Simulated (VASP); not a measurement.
# HfTe2H in VASP: a series of runs

HfTe2H is run at these levels: PBE+D3(BJ); tasks: single point.

Everything below comes from runs of VASP 6.6.1. Logs are shortened: lines on timing, memory, paths and dates and some standing lists are left out, and cuts for length are marked.

## Step 1: The cell of the first run

The cell holds a slab with vacuum, 4 atoms: a = 3.905 Å, b = 3.905 Å, c = 19.090 Å, α = 90.00°, β = 90.00°, γ = 120.00°.

## Step 2: Single point, PBE+D3(BJ), collinear spin

The input, INCAR:

```
ALGO = Normal
DIPOL = 0.5 0.5 0.345
EDIFF = 1E-6
ENCUT = 400
GGA = PE
GGA_COMPAT = F
IDIPOL = 3
ISIF = 2
ISMEAR = 0
ISPIN = 2
IVDW = 12
LASPH = T
LCHARG = F
LDIPOL = T
LMAXMIX = 4
LORBIT = 11
LREAL = F
LWAVE = F
MAGMOM = 0 0 0 1
NBANDS = 24
NELM = 200
NELMDL = -8
PREC = Accurate
SIGMA = 0.1
```

The input, KPOINTS:

```
k-points
0
Gamma
  9 9 1
```

The input, POSCAR:

```
HfTe2H
1.0
    3.9048266119      0.0000000000      0.0000000000
   -1.9524133059      3.3816790433      0.0000000000
    0.0000000000      0.0000000000     19.0899901584
Hf Te H
1 2 1
Direct
    0.0000000000      0.0000000000      0.3035619731
    0.3333333333      0.6666666667      0.3975900509
    0.6666666666      0.3333333333      0.2095338953
    0.5000000000      1.0000000000      0.4691421160
```

Potentials or basis: VASP PAW PBE potentials, release 64 (Hf_pv, Te, H).

The run is started by

```
cat potpaw_PBE.64/Hf_pv/POTCAR potpaw_PBE.64/Te/POTCAR potpaw_PBE.64/H/POTCAR > POTCAR
mpirun -np 1 vasp_std > vasp.out
```

OUTCAR:

```text
EDIFF = 1E-6
   ENCUT = 400
   GGA = PE
   ISIF = 2
   ISMEAR = 0
   ISPIN = 2
   IVDW = 12
   LASPH = T
   LORBIT = 11
   LREAL = F
   NELM = 200
   NELMDL = -8
   PREC = Accurate
 IVDW          = 12

 ion  position               nearest neighbor table
   1  0.000  0.000  0.304-   2 2.88   3 2.88   3 2.88   2 2.88   3 2.88   2 2.88
   2  0.333  0.667  0.398-   4 1.77   1 2.88   1 2.88   1 2.88
   3  0.667  0.333  0.210-   1 2.88   1 2.88   1 2.88
   4  0.500  0.000  0.469-   2 1.77

  LATTYP: Found a hexagonal cell.
 ALAT       =     3.9048266119
 C/A-ratio  =     4.8888189043

  Lattice vectors:

 A1 = (   3.9048266119,   0.0000000000,   0.0000000000)
 A2 = (  -1.9524133059,   3.3816790433,   0.0000000000)
 A3 = (   0.0000000000,   0.0000000000,  19.0899901584)

Analysis of symmetry for initial positions (statically):
=====================================================================
 Subroutine PRICEL returns:
 Original cell was already a primitive cell.

 Routine SETGRP: Setting up the symmetry group for a
 hexagonal supercell.

 Subroutine GETGRP returns: Found  2 space group operations
 (whereof  2 operations were pure point group operations)
 out of a pool of 24 trial point group operations.

The static configuration has the point symmetry C_1h.

Analysis of symmetry for dynamics (positions and initial velocities):
=====================================================================
 Subroutine PRICEL returns:
 Original cell was already a primitive cell.

 Routine SETGRP: Setting up the symmetry group for a
 hexagonal supercell.

 Subroutine GETGRP returns: Found  2 space group operations
 (whereof  2 operations were pure point group operations)
 out of a pool of 24 trial point group operations.

The dynamic configuration has the point symmetry C_1h.

Analysis of structural, dynamic, and magnetic symmetry:
=====================================================================
 Subroutine PRICEL returns:
 Original cell was already a primitive cell.

 Routine SETGRP: Setting up the symmetry group for a
 hexagonal supercell.

 Subroutine GETGRP returns: Found  2 space group operations
 (whereof  2 operations were pure point group operations)
 out of a pool of 24 trial point group operations.

The overall configuration has the point symmetry C_1h.

 Subroutine INISYM returns: Found  2 space group operations
 (whereof  2 operations are pure point group operations),
 and found     1 'primitive' translations

----------------------------------------------------------------------------------------

                                     Primitive cell

  volume of cell :     252.0808

  direct lattice vectors                    reciprocal lattice vectors
     3.904826612  0.000000000  0.000000000     0.256093317  0.147855546  0.000000000
    -1.952413306  3.381679043  0.000000000     0.000000000  0.295711091  0.000000000
     0.000000000  0.000000000 19.089990158     0.000000000  0.000000000  0.052383474

  length of vectors
     3.904826612  3.904826612 19.089990158     0.295711091  0.295711091  0.052383474

  position of ions in fractional coordinates (direct lattice)
     0.000000000  0.000000000  0.303561973
     0.333333333  0.666666667  0.397590051
     0.666666667  0.333333333  0.209533895
     0.500000000  0.000000000  0.469142116

  ion indices of the primitive-cell ions
   primitive index   ion index
                 1           1
                 2           2
                 3           3
                 4           4

----------------------------------------------------------------------------------------

 KPOINTS: k-points

Automatic generation of k-mesh.
 Grid dimensions read from file:
 generate k-points for:    9    9    1

 Generating k-lattice:

  Cartesian coordinates                     Fractional coordinates (reciprocal lattice)
     0.028454813  0.016428394  0.000000000     0.111111111  0.000000000  0.000000000
     0.000000000  0.032856788  0.000000000     0.000000000  0.111111111  0.000000000
     0.000000000  0.000000000  0.052383474     0.000000000  0.000000000  1.000000000

  Length of vectors
     0.032856788  0.032856788  0.052383474

  Shift w.r.t. Gamma in fractional coordinates (k-lattice)
     0.000000000  0.000000000  0.000000000

 Subroutine IBZKPT returns following result:
 ===========================================

 Found     25 irreducible k-points:

 Following reciprocal coordinates:
            Coordinates               Weight
  0.000000  0.000000  0.000000      1.000000
  0.111111 -0.000000  0.000000      4.000000
  0.000000  0.111111  0.000000      2.000000
  0.222222 -0.000000  0.000000      4.000000
  0.000000  0.222222  0.000000      2.000000
  0.333333  0.000000  0.000000      4.000000
[... 16 lines left out ...]
 -0.222222 -0.444444  0.000000      4.000000
  0.444444  0.333333  0.000000      4.000000
   k-points           NKPTS =     25   k-points in BZ     NKDIM =     25   number of bands    NBANDS=     24
   number of dos      NEDOS =    301   number of ions     NIONS =      4
   total plane-waves  NPLWV =  98784
   dimension x,y,z NGX =    28 NGY =   28 NGZ =  126
   dimension x,y,z NGXF=    56 NGYF=   56 NGZF=  252
   ions per type =               1   2   1
   NGX,Y,Z   is equivalent  to a cutoff of  11.92, 11.92, 10.97 a.u.
   NGXF,Y,Z  is equivalent  to a cutoff of  23.84, 23.84, 21.95 a.u.
 SYSTEM =  unknown system
   PREC   = accura    normal or accurate (medium, high low for compatibility)
   ISTART =      0    job   : 0-new  1-cont  2-samecut
   ICHARG =      2    charge: 1-file 2-atom 10-const
   ISPIN  =      2    spin polarized calculation?
   LNONCOLLINEAR =      F non collinear calculations
   LSORBIT =      F    spin-orbit coupling
   LASPH  =      T    aspherical Exc in radial PAW
   ENCUT  =  400.0 eV  29.40 Ry    5.42 a.u.   6.37  6.37 31.13*2*pi/ulx,y,z
   NELM   =    200;   NELMIN=  2; NELMDL= -8     # of ELM steps
   EDIFF  = 0.1E-05   stopping-criterion for ELM
   LREAL  =      F    real-space projection
   EDIFFG = 0.1E-04   stopping-criterion for IOM
   NSW    =      0    number of steps for IOM
   IBRION =     -1    ionic relax: 0-MD 1-quasi-New 2-CG
   NFREE  =      0    steps in history (QN), initial steepest desc. (CG)
   ISIF   =      2    stress and relaxation
   ISYM   =      2    0-nonsym 1-usesym 2-fastsym
   POTIM  = 0.5000    time-step for ionic-motion
   TEBEG  =    0.0;   TEEND  =   0.0 temperature during run
   PSTRESS=    0.0 pullay stress
   NELECT =      23.0000    total number of electrons
   NUPDOWN=      -1.0000    fix difference up-down
   EMIN   =  10.00;   EMAX   =-10.00  energy-range for DOS
   EFERMI =   0.00;   METHOD = LEGACY
   ISMEAR =     0;   SIGMA  =   0.10  broadening in eV -4-tet -1-fermi 0-gaus
   EFERMI_NEDOS =   21; number of points for ismear=-14 and -15
   IALGO  =     38    algorithm
   IMIX   =      4    mixing-type and parameters
     AMIX     =   0.40;   BMIX     =  1.00
     AMIX_MAG =   1.60;   BMIX_MAG =  1.00
  volume/ion in A,a.u.               =      63.02       425.28
  Fermi-wavevector in a.u.,A,eV,Ry     =   0.737006  1.392739  7.390377  0.543177
  Thomas-Fermi vector in A             =   1.830583
   LORBIT       =     11    0 simple, 1 ext, 2 COOP (PROOUT), +10 PAW based schemes
   GGA     = PE    functional components
   LHFCALC =     F    Hartree Fock is set to
   AEXX    =    0.0000 exact exchange contribution
   IVDW    =    12    specifies the selected vdW correction
   LEPSILON=     F    determine dielectric tensor
   LRPA    =     F    only Hartree local field effects (RPA)
 spin polarized calculation
 Gauss-broadening in eV      SIGMA  =   0.10
  energy-cutoff  :      400.00
  volume of cell :      252.08
 maximum number of plane-waves:      4611
 NGX is ok and might be reduce to    28
   NGX = 13   NGY = 13   NGZ = 63

 dipolmoment           0.000000      0.000000      0.000021 electrons x Angstroem

 number of electron      23.0000001 magnetization       0.5839136

 dipolmoment           0.000000      0.000000     -0.040372 electrons x Angstroem

 Free energy of the ion-electron system (eV)
  ---------------------------------------------------
  ext. energy  EPLUGINS =         0.00000000
  ---------------------------------------------------
  free energy    TOTEN  =       -20.36843875 eV

  energy without entropy =      -20.35678220  energy(sigma->0) =      -20.36261048

 E-fermi :  -0.5359     XC(G=0):  -4.1258

 val. band max:       -0.5552635859   @ k =  -0.4444   0.2222   0.0000
 cond. band min:      -0.5337144544   @ k =   0.3333   0.1111   0.0000
 fundamental gap:      0.0215491316
 Fermi energy:        -0.5359191933

 spin component 1

 k-point     1 :       0.0000    0.0000    0.0000
  band No.  band energies     occupation
      1     -32.1098      1.00000
      2     -32.0737      1.00000
      3     -32.0731      1.00000
      4     -13.4769      1.00000
      5     -12.0484      1.00000
      6      -6.8607      1.00000
[... 613 lines left out ...]
     22       6.6144      0.00000
     23       6.9906      0.00000

 [... further k-points ...]

 spin component 2

 k-point     1 :       0.0000    0.0000    0.0000
  band No.  band energies     occupation
      1     -32.0021      1.00000
      2     -31.9827      1.00000
      3     -31.9442      1.00000
      4     -13.3980      1.00000
      5     -12.0198      1.00000
      6      -6.5970      1.00000
[... 613 lines left out ...]
     22       6.7206      0.00000
     23       7.1122      0.00000

 [... further k-points ...]

 [bands above 23 left out]

------------------------ aborting loop because EDIFF is reached ----------------------------------------

 vacuum level on the upper side and lower side of the slab       (xc-potential included)        -0.268         0.267

 Edisp (eV)   -0.98527

 E8    (eV) :    -0.4890

  FORCE on cell =-STRESS in cart. coord.  units (eV):
  Direction    XX          YY          ZZ          XY          YZ          ZX
  --------------------------------------------------------------------------------------
  -------------------------------------------------------------------------------------
  Total      -0.05665    -0.22140     0.18494    -0.00000     0.17216     0.00000
  in kB      -0.36005    -1.40715     1.17546    -0.00000     1.09422     0.00000
  external pressure =       -0.20 kB  Pullay stress =        0.00 kB

 VOLUME and BASIS-vectors are now :
 -----------------------------------------------------------------------------
  energy-cutoff  :      400.00
  volume of cell :      252.08
      direct lattice vectors                 reciprocal lattice vectors
     3.904826612  0.000000000  0.000000000     0.256093317  0.147855546  0.000000000
    -1.952413306  3.381679043  0.000000000     0.000000000  0.295711091  0.000000000
     0.000000000  0.000000000 19.089990158     0.000000000  0.000000000  0.052383474

 POSITION                                       TOTAL-FORCE (eV/Angst)
 -----------------------------------------------------------------------------------
      0.00000      0.00000      5.79500        -0.000000     -0.374265     -0.942411
     -0.00000      2.25445      7.58999         0.000000      0.454374      0.503333
      1.95241      1.12723      4.00000         0.000000      0.078756      0.409013
      1.95241      0.00000      8.95592        -0.000000     -0.158865      0.030064
 -----------------------------------------------------------------------------------
    total drift:                               -0.000001     -0.000133     -0.000015

  FREE ENERGIE OF THE ION-ELECTRON SYSTEM (eV)
  ---------------------------------------------------
  free  energy   TOTEN  =       -21.3537135686 eV

  energy  without entropy=      -21.3420570187  energy(sigma->0) =      -21.34788529

 vacuum level on the upper side and lower side of the slab         3.423         3.976

 total charge

# of ion       s       p       d       tot
------------------------------------------
    1        0.294   6.369   1.535   8.198
    2        1.347   2.063   0.067   3.478
    3        1.374   2.031   0.035   3.441
    4        0.482   0.012   0.000   0.493
--------------------------------------------------
tot          3.498  10.476   1.638  15.611

 magnetization (x)

# of ion       s       p       d       tot
------------------------------------------
    1        0.008   0.017   0.173   0.197
    2        0.011  -0.007   0.020   0.024
    3        0.000   0.008   0.002   0.011
    4        0.073  -0.000   0.000   0.072
--------------------------------------------------
tot          0.092   0.018   0.195   0.305
```

Wall time 16 min (1 thread of Intel Xeon 8259CL, shared host); peak memory 0.49 GiB.

Results:

```
Free energy                                           : -21.3537 eV
Largest force                                         : 1.014 eV/Å
Net moment                                            : 0.58 μB per cell
Site moments                                          : Hf +0.20; Te +0.02, +0.01; H +0.07 μB
Valence electrons inside the program's atomic spheres : Hf 8.20; Te 3.48, 3.44; H 0.49
Dispersion energy per atom                            : -0.246 eV
```

Forces on the atoms (eV/Å):
```
Hf   0.000 -0.374 -0.942
Te   0.000  0.454  0.503
Te   0.000  0.079  0.409
H    0.000 -0.159  0.030
```

Caveat: spin-orbit coupling is left out, which moves the levels of the heavy elements.

(Part 1 of 2 ends here.)
